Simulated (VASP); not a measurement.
# SnO (Pm-3m) in VASP: notebook

Runs on SnO. Level: PBE+D3(BJ). Tasks: single point, relaxation of cell and atoms.

All numbers are computed with VASP 6.6.1; they aren't measurements. Logs are shortened: lines on timing, memory, paths and dates and some standing lists are left out, and cuts for length are marked.

## Step 1: The cell of the first run

It takes space group Pm-3m (No. 221, cubic). The conventional cell has a = 4.780 Å, b = 4.780 Å, c = 4.780 Å, α = 90.00°, β = 90.00°, γ = 90.00°. Sn (site symmetry m-3m) has 8 O at 4.14 Å and 6 Sn at 4.78 Å within 5.4 Å. O (site symmetry m-3m) has 8 Sn at 4.14 Å and 6 O at 4.78 Å within 5.4 Å.

## Step 2: Single point, PBE+D3(BJ)

File INCAR:

```
ALGO = Normal
EDIFF = 1E-6
ENCUT = 600
GGA = PE
GGA_COMPAT = False
ISIF = 2
ISMEAR = 0
IVDW = 12
LASPH = True
LCHARG = True
LELF = True
LREAL = False
LVHAR = True
LWAVE = False
NBANDS = 17
NELM = 120
PREC = Accurate
SIGMA = 0.1
```

File KPOINTS:

```
k-points
0
Gamma
  4 4 4
```

File POSCAR:

```
SnO
1.0
    4.7800965654      0.0000000000      0.0000000000
    0.0000000000      4.7800965654      0.0000000000
    0.0000000000      0.0000000000      4.7800965654
Sn O
1 1
Direct
    0.0000000000      0.0000000000      0.0000000000
    0.5000000000      0.5000000000      0.5000000000
```

Potentials or basis: VASP PAW PBE potentials, release 64 (Sn_d, O).

The run is started by

```bash
$ cat potpaw_PBE.64/Sn_d/POTCAR potpaw_PBE.64/O/POTCAR > POTCAR
$ mpirun -np 1 vasp_std > vasp.out
```

OUTCAR:

```text
EDIFF = 1E-6
   ENCUT = 600
   GGA = PE
   ISIF = 2
   ISMEAR = 0
   IVDW = 12
   LASPH = True
   LREAL = False
   NELM = 120
   PREC = Accurate
 IVDW          = 12

 ion  position               nearest neighbor table
   1  0.000  0.000  0.000-
   2  0.500  0.500  0.500-

  LATTYP: Found a simple cubic cell.
 ALAT       =     4.7800965654

  Lattice vectors:

 A1 = (   4.7800965654,   0.0000000000,   0.0000000000)
 A2 = (   0.0000000000,   4.7800965654,   0.0000000000)
 A3 = (   0.0000000000,   0.0000000000,   4.7800965654)

Analysis of symmetry for initial positions (statically):
=====================================================================
 Subroutine PRICEL returns:
 Original cell was already a primitive cell.

 Routine SETGRP: Setting up the symmetry group for a
 simple cubic supercell.

 Subroutine GETGRP returns: Found 48 space group operations
[... 9 lines left out ...]

 Routine SETGRP: Setting up the symmetry group for a
 simple cubic supercell.

 Subroutine GETGRP returns: Found 48 space group operations
[... 11 lines left out ...]
                                     Primitive cell

  volume of cell :     109.2220

  direct lattice vectors                    reciprocal lattice vectors
     4.780096565  0.000000000  0.000000000     0.209200795  0.000000000  0.000000000
     0.000000000  4.780096565  0.000000000     0.000000000  0.209200795  0.000000000
     0.000000000  0.000000000  4.780096565     0.000000000  0.000000000  0.209200795

  length of vectors
     4.780096565  4.780096565  4.780096565     0.209200795  0.209200795  0.209200795

  position of ions in fractional coordinates (direct lattice)
     0.000000000  0.000000000  0.000000000
     0.500000000  0.500000000  0.500000000

  ion indices of the primitive-cell ions
   primitive index   ion index
                 1           1
                 2           2

----------------------------------------------------------------------------------------

 KPOINTS: k-points

Automatic generation of k-mesh.
 Grid dimensions read from file:
 generate k-points for:    4    4    4

 Generating k-lattice:

  Cartesian coordinates                     Fractional coordinates (reciprocal lattice)
     0.052300199  0.000000000  0.000000000     0.250000000  0.000000000  0.000000000
     0.000000000  0.052300199  0.000000000     0.000000000  0.250000000  0.000000000
     0.000000000  0.000000000  0.052300199     0.000000000  0.000000000  0.250000000

  Length of vectors
     0.052300199  0.052300199  0.052300199

  Shift w.r.t. Gamma in fractional coordinates (k-lattice)
     0.000000000  0.000000000  0.000000000

 Subroutine IBZKPT returns following result:
 ===========================================

 Found     10 irreducible k-points:

 Following reciprocal coordinates:
            Coordinates               Weight
  0.000000  0.000000  0.000000      1.000000
  0.250000  0.000000  0.000000      6.000000
  0.500000  0.000000  0.000000      3.000000
  0.250000  0.250000  0.000000     12.000000
  0.500000  0.250000  0.000000     12.000000
  0.500000  0.500000  0.000000      3.000000
  0.250000  0.250000  0.250000      8.000000
  0.500000  0.250000  0.250000     12.000000
  0.500000  0.500000  0.250000      6.000000
  0.500000  0.500000  0.500000      1.000000
   k-points           NKPTS =     10   k-points in BZ     NKDIM =     10   number of bands    NBANDS=     17
   number of dos      NEDOS =    301   number of ions     NIONS =      2
   total plane-waves  NPLWV =  64000
   dimension x,y,z NGX =    40 NGY =   40 NGZ =   40
   dimension x,y,z NGXF=    80 NGYF=   80 NGZF=   80
   ions per type =               1   1
   NGX,Y,Z   is equivalent  to a cutoff of  13.91, 13.91, 13.91 a.u.
   NGXF,Y,Z  is equivalent  to a cutoff of  27.82, 27.82, 27.82 a.u.
 SYSTEM =  unknown system
   PREC   = accura    normal or accurate (medium, high low for compatibility)
   ISTART =      0    job   : 0-new  1-cont  2-samecut
   ICHARG =      2    charge: 1-file 2-atom 10-const
   ISPIN  =      1    spin polarized calculation?
   LNONCOLLINEAR =      F non collinear calculations
   LSORBIT =      F    spin-orbit coupling
   LASPH  =      T    aspherical Exc in radial PAW
   ENCUT  =  600.0 eV  44.10 Ry    6.64 a.u.   9.55  9.55  9.55*2*pi/ulx,y,z
   NELM   =    120;   NELMIN=  2; NELMDL= -5     # of ELM steps
   EDIFF  = 0.1E-05   stopping-criterion for ELM
   LREAL  =      F    real-space projection
   EDIFFG = 0.1E-04   stopping-criterion for IOM
   NSW    =      0    number of steps for IOM
   IBRION =     -1    ionic relax: 0-MD 1-quasi-New 2-CG
   NFREE  =      0    steps in history (QN), initial steepest desc. (CG)
   ISIF   =      2    stress and relaxation
   ISYM   =      2    0-nonsym 1-usesym 2-fastsym
   POTIM  = 0.5000    time-step for ionic-motion
   TEBEG  =    0.0;   TEEND  =   0.0 temperature during run
   PSTRESS=    0.0 pullay stress
   NELECT =      20.0000    total number of electrons
   NUPDOWN=      -1.0000    fix difference up-down
   EMIN   =  10.00;   EMAX   =-10.00  energy-range for DOS
   EFERMI =   0.00;   METHOD = LEGACY
   ISMEAR =     0;   SIGMA  =   0.10  broadening in eV -4-tet -1-fermi 0-gaus
   EFERMI_NEDOS =   21; number of points for ismear=-14 and -15
   IALGO  =     38    algorithm
   IMIX   =      4    mixing-type and parameters
     AMIX     =   0.40;   BMIX     =  1.00
     AMIX_MAG =   1.60;   BMIX_MAG =  1.00
  volume/ion in A,a.u.               =      54.61       368.53
  Fermi-wavevector in a.u.,A,eV,Ry     =   0.929640  1.756765 11.758572  0.864231
  Thomas-Fermi vector in A             =   2.055944
   LORBIT       =      0    0 simple, 1 ext, 2 COOP (PROOUT), +10 PAW based schemes
   GGA     = PE    functional components
   LHFCALC =     F    Hartree Fock is set to
   AEXX    =    0.0000 exact exchange contribution
   IVDW    =    12    specifies the selected vdW correction
   LEPSILON=     F    determine dielectric tensor
   LRPA    =     F    only Hartree local field effects (RPA)
 non-spin polarized calculation
 Gauss-broadening in eV      SIGMA  =   0.10
  energy-cutoff  :      600.00
  volume of cell :      109.22
 maximum number of plane-waves:      3743
 NGX is ok and might be reduce to    40
   NGX = 19   NGY = 19   NGZ = 19

 number of electron      20.0000008 magnetization

 Free energy of the ion-electron system (eV)
  ---------------------------------------------------
  ext. energy  EPLUGINS =         0.00000000
  ---------------------------------------------------
  free energy    TOTEN  =        -4.44961419 eV

  energy without entropy =       -4.43693301  energy(sigma->0) =       -4.44327360

 E-fermi :  -1.3485     XC(G=0):  -5.9818

 val. band max:       -1.4191484281   @ k =   0.5000   0.5000   0.0000
 cond. band min:      -1.1989648665   @ k =   0.5000   0.5000   0.5000
 fundamental gap:      0.2201835616
 Fermi energy:        -1.3484856353

 k-point     1 :       0.0000    0.0000    0.0000
  band No.  band energies     occupation
      1     -24.1815      2.00000
      2     -24.1815      2.00000
      3     -24.1736      2.00000
      4     -24.1736      2.00000
      5     -24.1736      2.00000
      6     -16.1182      2.00000
[... 9 lines left out ...]
     16       4.7544      0.00000
     17       9.7689      0.00000

 k-point     2 :       0.2500    0.0000    0.0000
  band No.  band energies     occupation
      1     -24.1814      2.00000
      2     -24.1803      2.00000
      3     -24.1738      2.00000
      4     -24.1738      2.00000
      5     -24.1736      2.00000
      6     -16.1154      2.00000
[... 9 lines left out ...]
     16       6.2211      0.00000
     17       8.2672      0.00000

 k-point     3 :       0.5000    0.0000    0.0000
  band No.  band energies     occupation
      1     -24.1814      2.00000
      2     -24.1792      2.00000
      3     -24.1740      2.00000
      4     -24.1740      2.00000
      5     -24.1735      2.00000
      6     -16.1125      2.00000
[... 9 lines left out ...]
     16       7.1459      0.00000
     17       7.5598      0.00000

 k-point     4 :       0.2500    0.2500    0.0000
  band No.  band energies     occupation
      1     -24.1809      2.00000
      2     -24.1798      2.00000
      3     -24.1741      2.00000
      4     -24.1738      2.00000
      5     -24.1738      2.00000
      6     -16.1128      2.00000
[... 9 lines left out ...]
     16       6.6917      0.00000
     17       7.1411      0.00000

 k-point     5 :       0.5000    0.2500    0.0000
  band No.  band energies     occupation
      1     -24.1807      2.00000
      2     -24.1788      2.00000
      3     -24.1743      2.00000
      4     -24.1740      2.00000
      5     -24.1738      2.00000
      6     -16.1102      2.00000
[... 9 lines left out ...]
     16       7.0393      0.00000
     17       7.5406      0.00000

 k-point     6 :       0.5000    0.5000    0.0000
  band No.  band energies     occupation
      1     -24.1803      2.00000
      2     -24.1780      2.00000
      3     -24.1746      2.00000
      4     -24.1740      2.00000
      5     -24.1740      2.00000
      6     -16.1078      2.00000
[... 9 lines left out ...]
     16       7.5197      0.00000
     17       7.5197      0.00000

 k-point     7 :       0.2500    0.2500    0.2500
  band No.  band energies     occupation
      1     -24.1797      2.00000
      2     -24.1797      2.00000
      3     -24.1740      2.00000
      4     -24.1740      2.00000
      5     -24.1740      2.00000
      6     -16.1104      2.00000
[... 9 lines left out ...]
     16       6.3822      0.00000
     17       7.2703      0.00000

 k-point     8 :       0.5000    0.2500    0.2500
  band No.  band energies     occupation
      1     -24.1797      2.00000
      2     -24.1786      2.00000
      3     -24.1743      2.00000
      4     -24.1743      2.00000
      5     -24.1740      2.00000
      6     -16.1080      2.00000
[... 9 lines left out ...]
     16       6.5321      0.00000
     17       7.2927      0.00000

 k-point     9 :       0.5000    0.5000    0.2500
  band No.  band energies     occupation
      1     -24.1792      2.00000
      2     -24.1780      2.00000
      3     -24.1745      2.00000
      4     -24.1743      2.00000
      5     -24.1743      2.00000
      6     -16.1058      2.00000
[... 9 lines left out ...]
     16       5.9549      0.00000
     17       7.4332      0.00000

 k-point    10 :       0.5000    0.5000    0.5000
  band No.  band energies     occupation
      1     -24.1780      2.00000
      2     -24.1780      2.00000
      3     -24.1745      2.00000
      4     -24.1745      2.00000
      5     -24.1745      2.00000
      6     -16.1037      2.00000
[... 9 lines left out ...]
     16       5.2848      0.00000
     17       8.6334      0.00000

------------------------ aborting loop because EDIFF is reached ----------------------------------------

 Edisp (eV)   -0.23731

 E8    (eV) :    -0.1018

  FORCE on cell =-STRESS in cart. coord.  units (eV):
  Direction    XX          YY          ZZ          XY          YZ          ZX
  --------------------------------------------------------------------------------------
  -------------------------------------------------------------------------------------
  Total      -4.59873    -4.59873    -4.59873     0.00000    -0.00000    -0.00000
  in kB     -67.45874   -67.45874   -67.45874     0.00000    -0.00000    -0.00000
  external pressure =      -67.46 kB  Pullay stress =        0.00 kB

 VOLUME and BASIS-vectors are now :
 -----------------------------------------------------------------------------
  energy-cutoff  :      600.00
  volume of cell :      109.22
      direct lattice vectors                 reciprocal lattice vectors
     4.780096565  0.000000000  0.000000000     0.209200795  0.000000000  0.000000000
     0.000000000  4.780096565  0.000000000     0.000000000  0.209200795  0.000000000
     0.000000000  0.000000000  4.780096565     0.000000000  0.000000000  0.209200795

 POSITION                                       TOTAL-FORCE (eV/Angst)
 -----------------------------------------------------------------------------------
      0.00000      0.00000      0.00000         0.000000      0.000000      0.000000
      2.39005      2.39005      2.39005         0.000000      0.000000      0.000000
 -----------------------------------------------------------------------------------
    total drift:                               -0.000000      0.000000     -0.000000

  FREE ENERGIE OF THE ION-ELECTRON SYSTEM (eV)
  ---------------------------------------------------
  free  energy   TOTEN  =        -4.6869257650 eV

  energy  without entropy=       -4.6742445882  energy(sigma->0) =       -4.68058518
```

Run time: 43 s. Hardware: 1 thread of AMD EPYC 9R45 (Zen 5), shared host; peak memory 0.21 GiB.

Results:

* Free energy: -4.6869 eV
* Pressure: -6.7 GPa
* Band gap on the k mesh: zero (band 10 reaches -1.42 eV, above the bottom of band 11 at -1.45 eV)
* Dispersion energy per atom: -0.119 eV

Caveat: spin-orbit coupling is left out, which moves the levels of the heavy elements; pairwise dispersion overbinds metals, which lowers pressure and volume.

## Step 3: Single point, PBE+D3(BJ)

This run uses another cell than the first one, of 14.94 Å³/atom, 0.274 times its volume.

File INCAR:

```
SYSTEM = SnO
PREC = Accurate
ENCUT = 600
EDIFF = 1E-6
ISMEAR = 0
SIGMA = 0.02
LREAL = .FALSE.
LASPH = .TRUE.
NELM = 120
ALGO = Normal
ISIF = 2
LWAVE = .FALSE.
LCHARG = .FALSE.
GGA = PE
IVDW = 12
NBANDS = 17
GGA_COMPAT = .FALSE.
```

File KPOINTS:

```
Automatic mesh
0
G
  10 10 10
  0 0 0
```

File POSCAR:

```
SnO
1.0
    3.1033277189      0.0000000000      0.0000000000
    0.0000000000      3.1033277189      0.0000000000
    0.0000000000      0.0000000000      3.1033277189
Sn O
1 1
Direct
    0.0000000000      0.0000000000      0.0000000000
    0.5000000000      0.5000000000      0.5000000000
```

Potentials or basis: VASP PAW PBE potentials, release 64 (Sn_d, O).

The run is started by

```bash
$ cat potpaw_PBE.64/Sn_d/POTCAR potpaw_PBE.64/O/POTCAR > POTCAR
$ mpirun -np 1 vasp_std > vasp.out
```

OUTCAR:

```text
SYSTEM = SnO
   PREC = Accurate
   ENCUT = 600
   EDIFF = 1E-6
   ISMEAR = 0
   LREAL = .FALSE.
   LASPH = .TRUE.
   NELM = 120
   ISIF = 2
   GGA = PE
   IVDW = 12
 IVDW          = 12

 ion  position               nearest neighbor table
   1  0.000  0.000  0.000-   2 2.69   2 2.69   2 2.69   2 2.69   2 2.69   2 2.69   2 2.69   2 2.69

   2  0.500  0.500  0.500-   1 2.69   1 2.69   1 2.69   1 2.69   1 2.69   1 2.69   1 2.69   1 2.69

  LATTYP: Found a simple cubic cell.
 ALAT       =     3.1033277189

[... 671 lines left out ...]

 Edisp (eV)   -0.55614

 E8    (eV) :    -0.2421

  FORCE on cell =-STRESS in cart. coord.  units (eV):
  Direction    XX          YY          ZZ          XY          YZ          ZX
  --------------------------------------------------------------------------------------
  -------------------------------------------------------------------------------------
  Total      -0.02471    -0.02471    -0.02471    -0.00000     0.00000    -0.00000
  in kB      -1.32443    -1.32443    -1.32443    -0.00000     0.00000    -0.00000
  external pressure =       -1.32 kB  Pullay stress =        0.00 kB

 VOLUME and BASIS-vectors are now :
 -----------------------------------------------------------------------------
  energy-cutoff  :      600.00
  volume of cell :       29.89
      direct lattice vectors                 reciprocal lattice vectors
     3.103327719  0.000000000  0.000000000     0.322234740  0.000000000  0.000000000
     0.000000000  3.103327719  0.000000000     0.000000000  0.322234740  0.000000000
     0.000000000  0.000000000  3.103327719     0.000000000  0.000000000  0.322234740

 POSITION                                       TOTAL-FORCE (eV/Angst)
 -----------------------------------------------------------------------------------
      0.00000      0.00000      0.00000         0.000000      0.000000      0.000000
      1.55166      1.55166      1.55166         0.000000      0.000000      0.000000
 -----------------------------------------------------------------------------------
    total drift:                                0.000000      0.000000      0.000000

  FREE ENERGIE OF THE ION-ELECTRON SYSTEM (eV)
  ---------------------------------------------------
  free  energy   TOTEN  =       -10.3892233535 eV

  energy  without entropy=      -10.3891154966  energy(sigma->0) =      -10.38916943
```

stdout:

```text
POSCAR found type information on POSCAR SnO
 POSCAR found :  2 types and       2 ions
 scaLAPACK will be used
 LDA part: xc-table for (Slater+PW92), standard interpolation
 POSCAR, INCAR and KPOINTS ok, starting setup
 FFT: planning ... GRIDC
 FFT: planning ... GRID_SOFT
 FFT: planning ... GRID
 WAVECAR not read
 entering main loop
```

It took 28 s on 1 thread of AMD EPYC 9R45 (Zen 5), shared host; peak memory 0.15 GiB.

Results:

```
Free energy                : -10.3892 eV
Pressure                   : -0.1 GPa
Band gap on the k mesh     : zero (band 10 reaches 8.46 eV, above the bottom of band 11 at 8.38 eV)
Dispersion energy per atom : -0.278 eV
```

Levels at points of the mesh, in eV from the Fermi level:
```tsv
k point	band 6	band 7	band 8	band 9	band 10	band 11	band 12	band 13	band 14	band 15
(0.00, 0.00, 0.00)	-18.17	-7.54	-2.62	-2.62	-2.62	8.02	8.02	8.09	8.09	8.09
(0.50, 0.00, 0.00)	-17.45	-9.01	-1.86	-1.86	-1.12	0.43	7.20	7.20	11.01	11.18
(0.50, 0.50, 0.00)	-16.83	-5.62	-5.62	-4.81	-1.73	3.44	3.44	8.64	10.04	15.08
(0.50, 0.50, 0.50)	-16.75	-3.43	-3.43	-3.43	-1.27	-0.09	-0.09	-0.09	12.42	12.42
```

Caveat: spin-orbit coupling is left out, which moves the levels of the heavy elements; pairwise dispersion overbinds metals, which lowers pressure and volume.

## Step 4: Single point, PBE+D3(BJ)

This run uses another cell than the first one, of 14.94 Å³/atom, 0.274 times its volume.

File INCAR:

```
PREC = Accurate
ENCUT = 600
EDIFF = 1E-6
ISMEAR = -1
SIGMA = 0.02
LREAL = False
LASPH = True
NELM = 120
ALGO = Normal
ISIF = 2
LWAVE = False
LCHARG = False
GGA = PE
IVDW = 12
NBANDS = 17
GGA_COMPAT = False
```

File KPOINTS:

```
regular mesh
0
Gamma
  10 10 10
```

POSCAR is that of step 3.

The run is started by

```bash
$ cat potpaw_PBE.64/Sn_d/POTCAR potpaw_PBE.64/O/POTCAR > POTCAR
$ mpirun -np 1 vasp_std > vasp.out
```

It took 32 s on 1 thread of AMD EPYC 9R45 (Zen 5), shared host; peak memory 0.15 GiB.

It converged, with:

```
Free energy                : -10.3894 eV
Pressure                   : -0.1 GPa
Band gap on the k mesh     : zero (band 10 reaches 8.46 eV, above the bottom of band 11 at 8.38 eV)
Dispersion energy per atom : -0.278 eV
```

Levels at points of the mesh, in eV from the Fermi level:
| k point | band 8 | band 9 | band 10 | band 11 | band 12 | band 13 |
| --- | --- | --- | --- | --- | --- | --- |
| (0.00, 0.00, 0.00) | -2.63 | -2.63 | -2.63 | 8.00 | 8.00 | 8.08 |
| (0.50, 0.00, 0.00) | -1.87 | -1.87 | -1.13 | 0.42 | 7.19 | 7.19 |
| (0.50, 0.50, 0.00) | -5.63 | -4.82 | -1.74 | 3.42 | 3.42 | 8.63 |
| (0.50, 0.50, 0.50) | -3.44 | -3.44 | -1.28 | -0.11 | -0.11 | -0.11 |

Caveat: spin-orbit coupling is left out, which moves the levels of the heavy elements; pairwise dispersion overbinds metals, which lowers pressure and volume.

(Continued in part 2 of 3.)
